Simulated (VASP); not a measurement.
# CuW (P-6m2) in VASP: further runs

Runs on CuW. Level: PBE. Tasks: relaxation of cell and atoms, single point.

Program: VASP 6.6.1. These are calculated values, not measurements. Logs are shortened: lines on timing, memory, paths and dates and some standing lists are left out, and cuts for length are marked.

**1. The cell of the first run**

The structure is hexagonal, space group P-6m2 (No. 187). The conventional cell has a = 2.711 Å, b = 2.711 Å, c = 4.538 Å, α = 90.00°, β = 90.00°, γ = 120.00°. Within 3.6 Å of Cu (site symmetry -6m2) lie 6 Cu at 2.71 Å and 6 W at 2.76 Å. Within 3.6 Å of W (site symmetry -6m2) lie 6 W at 2.71 Å and 6 Cu at 2.76 Å.

**2. Relaxation of cell and atoms, PBE**

Input file INCAR:

```
ALGO = Normal ; EDIFF = 1E-6
EDIFFG = -0.01 ; ENCUT = 600
GGA = PE ; IBRION = 2
ISIF = 3 ; ISMEAR = 0
LASPH = True ; LCHARG = False
LREAL = False ; LWAVE = False
NELM = 100 ; NSW = 100
PREC = Accurate ; SIGMA = 0.1
```

Input file KPOINTS:

```
k-points
0
Gamma
  24 24 12
```

Input file POSCAR:

```
CuW
1.0
    2.7111527083      0.0000000000      0.0000000000
   -1.3555763541      2.3479271189      0.0000000000
    0.0000000000      0.0000000000      4.5375758255
Cu W
1 1
Direct
    0.0000000000      0.0000000000      0.0000000000
    0.6666666667      0.3333333333      0.5000000000
```

Potentials or basis: VASP PAW PBE potentials, release 64 (Cu, W_sv).

Started as:

```console
> cat potpaw_PBE.64/Cu/POTCAR potpaw_PBE.64/W_sv/POTCAR > POTCAR
> mpirun -np 1 vasp_std > vasp.out
```

OUTCAR:

```text
EDIFF = 1E-6
   EDIFFG = -0.01
   ENCUT = 600
   GGA = PE
   IBRION = 2
   ISIF = 3
   ISMEAR = 0
   LASPH = True
   LREAL = False
   NELM = 100
   NSW = 100
   PREC = Accurate

 ion  position               nearest neighbor table
   1  0.000  0.000  0.000-   2 2.76   2 2.76   2 2.76   2 2.76   2 2.76   2 2.76
   2  0.667  0.333  0.500-   1 2.76   1 2.76   1 2.76   1 2.76   1 2.76   1 2.76

  LATTYP: Found a hexagonal cell.
 ALAT       =     2.7111527083
 C/A-ratio  =     1.6736703217

  Lattice vectors:

 A1 = (   2.7111527083,   0.0000000000,   0.0000000000)
 A2 = (  -1.3555763541,   2.3479271189,   0.0000000000)
 A3 = (   0.0000000000,   0.0000000000,   4.5375758255)

Analysis of symmetry for initial positions (statically):
=====================================================================
 Subroutine PRICEL returns:
 Original cell was already a primitive cell.

 Routine SETGRP: Setting up the symmetry group for a
 hexagonal supercell.

 Subroutine GETGRP returns: Found 12 space group operations
 (whereof 12 operations were pure point group operations)
 out of a pool of 24 trial point group operations.

The static configuration has the point symmetry D_3h.

Analysis of symmetry for dynamics (positions and initial velocities):
=====================================================================
 Subroutine PRICEL returns:
 Original cell was already a primitive cell.

 Routine SETGRP: Setting up the symmetry group for a
 hexagonal supercell.

 Subroutine GETGRP returns: Found 12 space group operations
 (whereof 12 operations were pure point group operations)
 out of a pool of 24 trial point group operations.

The dynamic configuration has the point symmetry D_3h.

 Subroutine INISYM returns: Found 12 space group operations
 (whereof 12 operations are pure point group operations),
 and found     1 'primitive' translations

----------------------------------------------------------------------------------------

                                     Primitive cell

  volume of cell :      28.8843

  direct lattice vectors                    reciprocal lattice vectors
     2.711152708  0.000000000  0.000000000     0.368846800  0.212953799  0.000000000
    -1.355576354  2.347927119  0.000000000     0.000000000  0.425907598  0.000000000
     0.000000000  0.000000000  4.537575826     0.000000000  0.000000000  0.220381992

  length of vectors
     2.711152708  2.711152708  4.537575826     0.425907598  0.425907598  0.220381992

  position of ions in fractional coordinates (direct lattice)
     0.000000000  0.000000000  0.000000000
     0.666666667  0.333333333  0.500000000

  ion indices of the primitive-cell ions
   primitive index   ion index
                 1           1
                 2           2

----------------------------------------------------------------------------------------

 KPOINTS: k-points

Automatic generation of k-mesh.
 Grid dimensions read from file:
 generate k-points for:   24   24   12

 Generating k-lattice:

  Cartesian coordinates                     Fractional coordinates (reciprocal lattice)
     0.015368617  0.008873075  0.000000000     0.041666667  0.000000000  0.000000000
     0.000000000  0.017746150  0.000000000     0.000000000  0.041666667  0.000000000
     0.000000000  0.000000000  0.018365166     0.000000000  0.000000000  0.083333333

  Length of vectors
     0.017746150  0.017746150  0.018365166

  Shift w.r.t. Gamma in fractional coordinates (k-lattice)
     0.000000000  0.000000000  0.000000000

 Subroutine IBZKPT returns following result:
 ===========================================

 Found    427 irreducible k-points:

 Following reciprocal coordinates:
            Coordinates               Weight
  0.000000  0.000000  0.000000      1.000000
  0.041667  0.000000  0.000000      6.000000
  0.083333  0.000000  0.000000      6.000000
  0.125000  0.000000  0.000000      6.000000
  0.166667  0.000000  0.000000      6.000000
  0.208333 -0.000000  0.000000      6.000000
[... 16 lines left out ...]
  0.416667  0.041667  0.000000     12.000000
  0.458333  0.041667  0.000000     12.000000
 [... further k-points ...]
   k-points           NKPTS =    427   k-points in BZ     NKDIM =    427   number of bands    NBANDS=     16
   number of dos      NEDOS =    301   number of ions     NIONS =      2
   total plane-waves  NPLWV =  20736
   dimension x,y,z NGX =    24 NGY =   24 NGZ =   36
   dimension x,y,z NGXF=    48 NGYF=   48 NGZF=   72
   ions per type =               1   1
   NGX,Y,Z   is equivalent  to a cutoff of  14.72, 14.72, 13.19 a.u.
   NGXF,Y,Z  is equivalent  to a cutoff of  29.43, 29.43, 26.38 a.u.
 SYSTEM =  unknown system
   PREC   = accura    normal or accurate (medium, high low for compatibility)
   ISTART =      0    job   : 0-new  1-cont  2-samecut
   ICHARG =      2    charge: 1-file 2-atom 10-const
   ISPIN  =      1    spin polarized calculation?
   LNONCOLLINEAR =      F non collinear calculations
   LSORBIT =      F    spin-orbit coupling
   LASPH  =      T    aspherical Exc in radial PAW
   ENCUT  =  600.0 eV  44.10 Ry    6.64 a.u.   5.41  5.41  9.06*2*pi/ulx,y,z
   NELM   =    100;   NELMIN=  2; NELMDL= -5     # of ELM steps
   EDIFF  = 0.1E-05   stopping-criterion for ELM
   LREAL  =      F    real-space projection
   EDIFFG = -.1E-01   stopping-criterion for IOM
   NSW    =    100    number of steps for IOM
   IBRION =      2    ionic relax: 0-MD 1-quasi-New 2-CG
   NFREE  =      1    steps in history (QN), initial steepest desc. (CG)
   ISIF   =      3    stress and relaxation
   ISYM   =      2    0-nonsym 1-usesym 2-fastsym
   POTIM  = 0.5000    time-step for ionic-motion
   TEBEG  =    0.0;   TEEND  =   0.0 temperature during run
   PSTRESS=    0.0 pullay stress
   NELECT =      25.0000    total number of electrons
   NUPDOWN=      -1.0000    fix difference up-down
   EMIN   =  10.00;   EMAX   =-10.00  energy-range for DOS
   EFERMI =   0.00;   METHOD = LEGACY
   ISMEAR =     0;   SIGMA  =   0.10  broadening in eV -4-tet -1-fermi 0-gaus
   EFERMI_NEDOS =   21; number of points for ismear=-14 and -15
   IALGO  =     38    algorithm
   IMIX   =      4    mixing-type and parameters
     AMIX     =   0.40;   BMIX     =  1.00
     AMIX_MAG =   1.60;   BMIX_MAG =  1.00
  volume/ion in A,a.u.               =      14.44        97.46
  Fermi-wavevector in a.u.,A,eV,Ry     =   1.560154  2.948263 33.117656  2.434079
  Thomas-Fermi vector in A             =   2.663407
   LORBIT       =      0    0 simple, 1 ext, 2 COOP (PROOUT), +10 PAW based schemes
   GGA     = PE    functional components
   LHFCALC =     F    Hartree Fock is set to
   AEXX    =    0.0000 exact exchange contribution
   IVDW    =     0    specifies the selected vdW correction
   LEPSILON=     F    determine dielectric tensor
   LRPA    =     F    only Hartree local field effects (RPA)
 conjugate gradient relaxation of ions
 non-spin polarized calculation
 Gauss-broadening in eV      SIGMA  =   0.10
  energy-cutoff  :      600.00
  volume of cell :       28.88
 maximum number of plane-waves:       996
 NGX is ok and might be reduce to    24
   NGX = 11   NGY = 11   NGZ = 19

--------------------------------------- Ionic step        1  -------------------------------------------

 number of electron      25.0000006 magnetization

 Free energy of the ion-electron system (eV)
  ---------------------------------------------------
  ext. energy  EPLUGINS =         0.00000000
  ---------------------------------------------------
  free energy    TOTEN  =       -15.82666998 eV

  energy without entropy =      -15.81753741  energy(sigma->0) =      -15.82210369

------------------------ aborting loop because EDIFF is reached ----------------------------------------

  FORCE on cell =-STRESS in cart. coord.  units (eV):
  Direction    XX          YY          ZZ          XY          YZ          ZX
  --------------------------------------------------------------------------------------
  -------------------------------------------------------------------------------------
  Total        0.0519913      0.0519913      0.2212494      0.0000000     -0.0000000      0.0000000
  in kB        2.8838915      2.8838915     12.2724191      0.0000000     -0.0000000      0.0000000
  external PRESSURE =       6.0134007 kB  Pullay stress =       0.0000000 kB
[... 165 lines left out ...]
  energy  without entropy=      -15.8180402763  energy(sigma->0) =      -15.82253957

--------------------------------------- Ionic step        6  -------------------------------------------

 number of electron      25.0000004 magnetization

 Free energy of the ion-electron system (eV)
  ---------------------------------------------------
  ext. energy  EPLUGINS =         0.00000000
  ---------------------------------------------------
  free energy    TOTEN  =       -15.82707068 eV

  energy without entropy =      -15.81802079  energy(sigma->0) =      -15.82254573

 E-fermi :   9.1420     XC(G=0): -12.9616

 val. band max:        9.1419159363   @ k =   0.3333   0.3333   0.0000
 cond. band min:       9.1433609875   @ k =   0.0417   0.0417   0.1667
 fundamental gap:      0.0014450512
 Fermi energy:         9.1419695949

 k-point     1 :       0.0000    0.0000    0.0000
  band No.  band energies     occupation
      1     -64.7836      2.00000
      2     -29.1924      2.00000
      3     -28.2175      2.00000
      4     -28.2175      2.00000
      5      -0.0377      2.00000
      6       3.5797      2.00000
[... 8 lines left out ...]
     15      12.5544      0.00000
     16      12.5544      0.00000
[... 420 lines left out ...]
  band No.  band energies     occupation
      1     -64.6497      2.00000
      2     -29.5925      2.00000
      3     -28.9780      2.00000
      4     -28.5589      2.00000
      5       3.7399      2.00000
      6       4.6001      2.00000
[... 8 lines left out ...]
     15      14.9652      0.00000
     16      16.0516      0.00000

 [... further k-points ...]
[... 5 lines left out ...]
  --------------------------------------------------------------------------------------
  -------------------------------------------------------------------------------------
  Total       -0.0017711     -0.0017711     -0.0077521     -0.0000000      0.0000000      0.0000000
  in kB       -0.0978697     -0.0978697     -0.4283795     -0.0000000      0.0000000      0.0000000
  external PRESSURE =      -0.2080397 kB  Pullay stress =       0.0000000 kB
[... 17 lines left out ...]
  FREE ENERGIE OF THE ION-ELECTRON SYSTEM (eV)
  ---------------------------------------------------
  free  energy   TOTEN  =       -15.8270706764 eV

  energy  without entropy=      -15.8180207855  energy(sigma->0) =      -15.82254573

 reached required accuracy - stopping structural energy minimisation
```

Run time: 7.3 min. Hardware: 1 thread of Intel Xeon Platinum 8488C (Sapphire Rapids), shared host; peak memory 0.39 GiB.

What came out:

| Quantity | Value |
| --- | --- |
| Free energy | -15.8271 eV |
| Relaxed volume | 14.50 Å³/atom |
| Relaxed cell | a = 2.711 Å, b = 2.711 Å, c = 4.555 Å, α = 90.00°, β = 90.00°, γ = 120.00° |
| Space group after relaxing (to 0.05 Å) | P-6m2 (No. 187) |
| Energy gained by relaxing | 0.2 meV/atom |
| Ionic steps | 6 |
| Pressure after relaxing | 0.0 GPa |

Step by step:
```tsv
step	energy change (eV)	largest force (eV/Å)	pressure (GPa)	volume (Å³)
1	0.0000	0.0000	0.60	28.88
2	0.0000	0.0000	-0.87	29.11
3	-0.0003	0.0000	-0.12	29.00
4	-0.0003	0.0000	-0.21	29.01
5	-0.0004	0.0000	0.11	28.98
6	-0.0004	0.0000	-0.02	28.99
```

Final structure:
```yaml
crystal:
  lattice:
    - [2.71102, 0.00000, 0.00000]
    - [-1.35551, 2.34781, 0.00000]
    - [0.00000, 0.00000, 4.55517]
  atoms:
    - { symbol: Cu, position: [0.00000, 0.00000, 0.00000] }
    - { symbol: W, position: [0.66667, 0.33333, 0.50000] }
```

Levels at points of the mesh, in eV from the Fermi level:
| k point | band 11 | band 12 | band 13 | band 14 | band 15 | band 16 |
| --- | --- | --- | --- | --- | --- | --- |
| (0.00, 0.00, 0.00) | -2.72 | -0.64 | -0.26 | -0.26 | 3.41 | 3.41 |
| (0.50, 0.00, 0.00) | -2.15 | -1.85 | 0.79 | 2.37 | 6.25 | 6.77 |
| (0.00, 0.00, 0.50) | -2.78 | -2.37 | -0.09 | -0.09 | 3.36 | 3.36 |
| (0.50, 0.00, 0.50) | -1.92 | 0.53 | 0.97 | 1.69 | 2.61 | 6.26 |

Caveat: spin-orbit coupling is left out, which moves the levels of the heavy elements.

(Part 1 of 2 ends here.)
